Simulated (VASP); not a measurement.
# BN in VASP: further runs

The runs below take BN through single point, with r2SCAN.

Everything below comes from runs of VASP 6.6.1. Logs are shortened: lines on timing, memory, paths and dates and some standing lists are left out, and cuts for length are marked.

### 1 The cell of the first run

The cell holds a slab with vacuum, 10 atoms: a = 2.501 Å, b = 2.501 Å, c = 28.720 Å, α = 90.00°, β = 90.00°, γ = 120.00°.

### 2 Single point, r2SCAN

Input file POSCAR:

```
BN
1.0
    2.5007077300      0.0000000000      0.0000000000
   -1.2503538650      2.1656764216      0.0000000000
    0.0000000000      0.0000000000     28.7198401166
B N
5 5
Direct
    0.0000000000      0.0000000000      0.2611435151
    0.3333333333      0.6666666667      0.3805717575
    0.0000000000      0.0000000000      0.5000000000
    0.3333333333      0.6666666667      0.6194282425
    0.0000000000      0.0000000000      0.7388564849
    0.6666666667      0.3333333333      0.2611435151
    0.0000000000      0.0000000000      0.3805717575
    0.6666666667      0.3333333333      0.5000000000
    0.0000000000      0.0000000000      0.6194282425
    0.6666666667      0.3333333333      0.7388564849
```

Input file INCAR.step1:

```
  PREC = Accurate
  ENCUT = 520
  ISMEAR = 0
  SIGMA = 0.05
  LREAL = F
  LASPH = T
  NELM = 60
  LDIPOL = T
  IDIPOL = 3
  DIPOL = 0.5 0.5 0.500
  NBANDS = 31
  GGA = PE
  ALGO = Normal
  EDIFF = 1E-4
  LWAVE = T
  LCHARG = F
```

Input file INCAR.step2:

```
  PREC = Accurate
  ENCUT = 520
  EDIFF = 1E-6
  ISMEAR = 0
  SIGMA = 0.05
  LREAL = F
  LASPH = T
  NELM = 60
  ALGO = Normal
  ISIF = 2
  LWAVE = F
  LCHARG = F
  LDIPOL = T
  IDIPOL = 3
  DIPOL = 0.5 0.5 0.500
  METAGGA = R2SCAN
  LMIXTAU = T
  NBANDS = 31
  ISTART = 1
```

Input file KPOINTS:

```
Automatic mesh
0
Gamma
  12 12 1
```

Potentials or basis: VASP PAW PBE potentials, release 64 (B, N).

Started as:

```console
cat potpaw_PBE.64/B/POTCAR potpaw_PBE.64/N/POTCAR > POTCAR
cp INCAR.step1 INCAR
mpirun -np 1 vasp_std > vasp.out
cp INCAR.step2 INCAR
mpirun -np 1 vasp_std > vasp.out
```

OUTCAR:

```text
PREC = Accurate
   ENCUT = 520
   EDIFF = 1E-6
   ISMEAR = 0
   LREAL = F
   LASPH = T
   NELM = 60
   ISIF = 2
   METAGGA = R2SCAN
   ISTART = 1

 ion  position               nearest neighbor table
   1  0.000  0.000  0.261-   6 1.44   6 1.44   6 1.44
   2  0.333  0.667  0.381-   7 1.44   7 1.44   7 1.44
   3  0.000  0.000  0.500-   8 1.44   8 1.44   8 1.44
   4  0.333  0.667  0.619-   9 1.44   9 1.44   9 1.44
   5  0.000  0.000  0.739-  10 1.44  10 1.44  10 1.44
   6  0.667  0.333  0.261-   1 1.44   1 1.44   1 1.44
   7  0.000  0.000  0.381-   2 1.44   2 1.44   2 1.44
   8  0.667  0.333  0.500-   3 1.44   3 1.44   3 1.44
   9  0.000  0.000  0.619-   4 1.44   4 1.44   4 1.44
  10  0.667  0.333  0.739-   5 1.44   5 1.44   5 1.44

  LATTYP: Found a hexagonal cell.
 ALAT       =     2.5007077300
 C/A-ratio  =    11.4846848242

  Lattice vectors:

 A1 = (   2.5007077300,   0.0000000000,   0.0000000000)
 A2 = (  -1.2503538650,   2.1656764216,   0.0000000000)
 A3 = (   0.0000000000,   0.0000000000,  28.7198401166)

Analysis of symmetry for initial positions (statically):
=====================================================================
 Subroutine PRICEL returns:
 Original cell was already a primitive cell.

 Routine SETGRP: Setting up the symmetry group for a
 hexagonal supercell.

 Subroutine GETGRP returns: Found 12 space group operations
 (whereof 12 operations were pure point group operations)
 out of a pool of 24 trial point group operations.

The static configuration has the point symmetry D_3h.

Analysis of symmetry for dynamics (positions and initial velocities):
=====================================================================
 Subroutine PRICEL returns:
 Original cell was already a primitive cell.

 Routine SETGRP: Setting up the symmetry group for a
 hexagonal supercell.

 Subroutine GETGRP returns: Found 12 space group operations
 (whereof 12 operations were pure point group operations)
 out of a pool of 24 trial point group operations.

The dynamic configuration has the point symmetry D_3h.

 Subroutine INISYM returns: Found 12 space group operations
 (whereof 12 operations are pure point group operations),
 and found     1 'primitive' translations

----------------------------------------------------------------------------------------

                                     Primitive cell

  volume of cell :     155.5387

  direct lattice vectors                    reciprocal lattice vectors
     2.500707730  0.000000000  0.000000000     0.399886795  0.230874749  0.000000000
    -1.250353865  2.165676422  0.000000000     0.000000000  0.461749498  0.000000000
     0.000000000  0.000000000 28.719840117     0.000000000  0.000000000  0.034819135

  length of vectors
     2.500707730  2.500707730 28.719840117     0.461749498  0.461749498  0.034819135

  position of ions in fractional coordinates (direct lattice)
     0.000000000  0.000000000  0.261143515
     0.333333333  0.666666667  0.380571758
     0.000000000  0.000000000  0.500000000
     0.333333333  0.666666667  0.619428242
     0.000000000  0.000000000  0.738856485
     0.666666667  0.333333333  0.261143515
     0.000000000  0.000000000  0.380571758
     0.666666667  0.333333333  0.500000000
     0.000000000  0.000000000  0.619428242
     0.666666667  0.333333333  0.738856485

  ion indices of the primitive-cell ions
   primitive index   ion index
                 1           1
                 2           2
                 3           3
                 4           4
                 5           5
                 6           6
                 7           7
                 8           8
                 9           9
                10          10

----------------------------------------------------------------------------------------

 KPOINTS: Automatic mesh

Automatic generation of k-mesh.
 Grid dimensions read from file:
 generate k-points for:   12   12    1

 Generating k-lattice:

  Cartesian coordinates                     Fractional coordinates (reciprocal lattice)
     0.033323900  0.019239562  0.000000000     0.083333333  0.000000000  0.000000000
     0.000000000  0.038479125  0.000000000     0.000000000  0.083333333  0.000000000
     0.000000000  0.000000000  0.034819135     0.000000000  0.000000000  1.000000000

  Length of vectors
     0.038479125  0.038479125  0.034819135

  Shift w.r.t. Gamma in fractional coordinates (k-lattice)
     0.000000000  0.000000000  0.000000000

 Subroutine IBZKPT returns following result:
 ===========================================

 Found     19 irreducible k-points:

 Following reciprocal coordinates:
            Coordinates               Weight
  0.000000  0.000000  0.000000      1.000000
  0.083333  0.000000  0.000000      6.000000
  0.166667  0.000000  0.000000      6.000000
  0.250000  0.000000  0.000000      6.000000
  0.333333  0.000000  0.000000      6.000000
  0.416667  0.000000  0.000000      6.000000
[... 11 lines left out ...]
  0.333333  0.250000  0.000000     12.000000
  0.333333  0.333333  0.000000      2.000000
   k-points           NKPTS =     19   k-points in BZ     NKDIM =     19   number of bands    NBANDS=     31
   number of dos      NEDOS =    301   number of ions     NIONS =     10
   total plane-waves  NPLWV =  86400
   dimension x,y,z NGX =    20 NGY =   20 NGZ =  216
   dimension x,y,z NGXF=    40 NGYF=   40 NGZF=  432
   ions per type =               5   5
   NGX,Y,Z   is equivalent  to a cutoff of  13.30, 13.30, 12.50 a.u.
   NGXF,Y,Z  is equivalent  to a cutoff of  26.59, 26.59, 25.01 a.u.
 SYSTEM =  unknown system
   PREC   = accura    normal or accurate (medium, high low for compatibility)
   ISTART =      1    job   : 0-new  1-cont  2-samecut
   ICHARG =      0    charge: 1-file 2-atom 10-const
   ISPIN  =      1    spin polarized calculation?
   LNONCOLLINEAR =      F non collinear calculations
   LSORBIT =      F    spin-orbit coupling
   LASPH  =      T    aspherical Exc in radial PAW
   ENCUT  =  520.0 eV  38.22 Ry    6.18 a.u.   4.65  4.65 53.40*2*pi/ulx,y,z
   NELM   =     60;   NELMIN=  2; NELMDL=  0     # of ELM steps
   EDIFF  = 0.1E-05   stopping-criterion for ELM
   LREAL  =      F    real-space projection
   EDIFFG = 0.1E-04   stopping-criterion for IOM
   NSW    =      0    number of steps for IOM
   IBRION =     -1    ionic relax: 0-MD 1-quasi-New 2-CG
   NFREE  =      0    steps in history (QN), initial steepest desc. (CG)
   ISIF   =      2    stress and relaxation
   ISYM   =      2    0-nonsym 1-usesym 2-fastsym
   POTIM  = 0.5000    time-step for ionic-motion
   TEBEG  =    0.0;   TEEND  =   0.0 temperature during run
   PSTRESS=    0.0 pullay stress
   NELECT =      40.0000    total number of electrons
   NUPDOWN=      -1.0000    fix difference up-down
   EMIN   =  10.00;   EMAX   =-10.00  energy-range for DOS
   EFERMI =   0.00;   METHOD = LEGACY
   ISMEAR =     0;   SIGMA  =   0.05  broadening in eV -4-tet -1-fermi 0-gaus
   EFERMI_NEDOS =   21; number of points for ismear=-14 and -15
   IALGO  =     38    algorithm
   IMIX   =      4    mixing-type and parameters
     AMIX     =   0.40;   BMIX     =  1.00
     AMIX_MAG =   1.60;   BMIX_MAG =  1.00
  volume/ion in A,a.u.               =      15.55       104.96
  Fermi-wavevector in a.u.,A,eV,Ry     =   1.041075  1.967346 14.746498  1.083837
  Thomas-Fermi vector in A             =   2.175679
   LORBIT       =      0    0 simple, 1 ext, 2 COOP (PROOUT), +10 PAW based schemes
   METAGGA = R2SCAN    functional components
   LHFCALC =     F    Hartree Fock is set to
   AEXX    =    0.0000 exact exchange contribution
   IVDW    =     0    specifies the selected vdW correction
   LEPSILON=     F    determine dielectric tensor
   LRPA    =     F    only Hartree local field effects (RPA)
 non-spin polarized calculation
 Gauss-broadening in eV      SIGMA  =   0.05
  energy-cutoff  :      520.00
  volume of cell :      155.54
 maximum number of plane-waves:      4235
 NGX is ok and might be reduce to    20

 dipolmoment           0.000000      0.000000      0.000000 electrons x Angstroem

 number of electron      40.0000001 magnetization

 dipolmoment           0.000000      0.000000     -0.000000 electrons x Angstroem

 Free energy of the ion-electron system (eV)
  ---------------------------------------------------
  ext. energy  EPLUGINS =         0.00000000
  ---------------------------------------------------
  free energy    TOTEN  =       -96.45308578 eV

  energy without entropy =      -96.45308578  energy(sigma->0) =      -96.45308578

 E-fermi :  -1.0658     XC(G=0):  -6.4851

 val. band max:       -1.3539172983   @ k =   0.3333   0.3333   0.0000
 cond. band min:       3.6425709702   @ k =   0.5000   0.0000   0.0000
 fundamental gap:      4.9964882685
 Fermi energy:        -1.0658467322

 k-point     1 :       0.0000    0.0000    0.0000
  band No.  band energies     occupation
      1     -20.1862      2.00000
      2     -20.1494      2.00000
      3     -20.0454      2.00000
      4     -20.0125      2.00000
      5     -19.9789      2.00000
      6      -7.5550      2.00000
[... 23 lines left out ...]
     30      10.2497      0.00000
     31      10.9496      0.00000

 k-point     2 :       0.0833    0.0000    0.0000
  band No.  band energies     occupation
      1     -20.0449      2.00000
      2     -20.0088      2.00000
      3     -19.9054      2.00000
      4     -19.8734      2.00000
      5     -19.8406      2.00000
      6      -7.3612      2.00000
[... 570 lines left out ...]
 k-point    19 :       0.3333    0.3333    0.0000
  band No.  band energies     occupation
      1     -16.3371      2.00000
      2     -16.3371      2.00000
      3     -16.2630      2.00000
      4     -16.2554      2.00000
      5     -16.2553      2.00000
      6      -9.6144      2.00000
[... 23 lines left out ...]
     30      12.1994      0.00000
     31      12.7291      0.00000

------------------------ aborting loop because EDIFF is reached ----------------------------------------

 vacuum level on the upper side and lower side of the slab       (xc-potential included)        -0.004        -0.004

  FORCE on cell =-STRESS in cart. coord.  units (eV):
  Direction    XX          YY          ZZ          XY          YZ          ZX
  --------------------------------------------------------------------------------------
  -------------------------------------------------------------------------------------
  Total        0.3712329      0.3712329     -0.1504582      0.0000000      0.0000000      0.0000000
  in kB        3.8240052      3.8240052     -1.5498436      0.0000000      0.0000000      0.0000000
  external PRESSURE =       2.0327223 kB  Pullay stress =       0.0000000 kB

 VOLUME and BASIS-vectors are now :
 -----------------------------------------------------------------------------
  energy-cutoff  :      520.00
  volume of cell :      155.54
      direct lattice vectors                 reciprocal lattice vectors
     2.500707730  0.000000000  0.000000000     0.399886795  0.230874749  0.000000000
    -1.250353865  2.165676422  0.000000000     0.000000000  0.461749498  0.000000000
     0.000000000  0.000000000 28.719840117     0.000000000  0.000000000  0.034819135

 POSITION                                       TOTAL-FORCE (eV/Angst)
 -----------------------------------------------------------------------------------
      0.00000      0.00000      7.50000        -0.000000      0.000000      0.025135
     -0.00000      1.44378     10.92996         0.000000     -0.000000     -0.000125
      0.00000      0.00000     14.35992         0.000000     -0.000000      0.000000
     -0.00000      1.44378     17.78988         0.000000     -0.000000      0.000125
      0.00000      0.00000     21.21984        -0.000000      0.000000     -0.025135
      1.25035      0.72189      7.50000        -0.000000     -0.000000     -0.025432
      0.00000      0.00000     10.92996         0.000000     -0.000000      0.000035
      1.25035      0.72189     14.35992         0.000000     -0.000000      0.000000
      0.00000      0.00000     17.78988         0.000000     -0.000000     -0.000035
      1.25035      0.72189     21.21984        -0.000000     -0.000000      0.025432
 -----------------------------------------------------------------------------------
    total drift:                               -0.000001      0.000000      0.000000

  FREE ENERGIE OF THE ION-ELECTRON SYSTEM (eV)
  ---------------------------------------------------
  free  energy   TOTEN  =       -96.4530857806 eV

  energy  without entropy=      -96.4530857806  energy(sigma->0) =      -96.45308578

 vacuum level on the upper side and lower side of the slab         4.687         4.687
```

Wall time 4 min (1 thread of Intel Xeon 6975P-C (Granite Rapids), shared host); peak memory 0.32 GiB.

Results:

* Free energy: -96.4531 eV
* Largest force: 0.025 eV/Å
* Band gap on the k mesh: 5.00 eV (least direct gap 5.22 eV)

Forces on the atoms (eV/Å):
```
B    0.000  0.000  0.025
B    0.000  0.000  0.000
B    0.000  0.000  0.000
B    0.000  0.000  0.000
B    0.000  0.000 -0.025
N    0.000  0.000 -0.025
N    0.000  0.000  0.000
N    0.000  0.000  0.000
N    0.000  0.000  0.000
N    0.000  0.000  0.025
```

Levels at points of the mesh, in eV from the valence-band top:
```
           k point  band 18  band 19  band 20  band 21  band 22  band 23
(0.00, 0.00, 0.00)    -1.35    -1.35    -1.35     5.31     5.52     6.00
(0.50, 0.00, 0.00)    -0.92    -0.83    -0.76     5.00     5.11     5.37
```

Caveat: the PAW data sets were made with another functional, which shifts forces and pressure a little.

(Continued in part 2 of 2.)
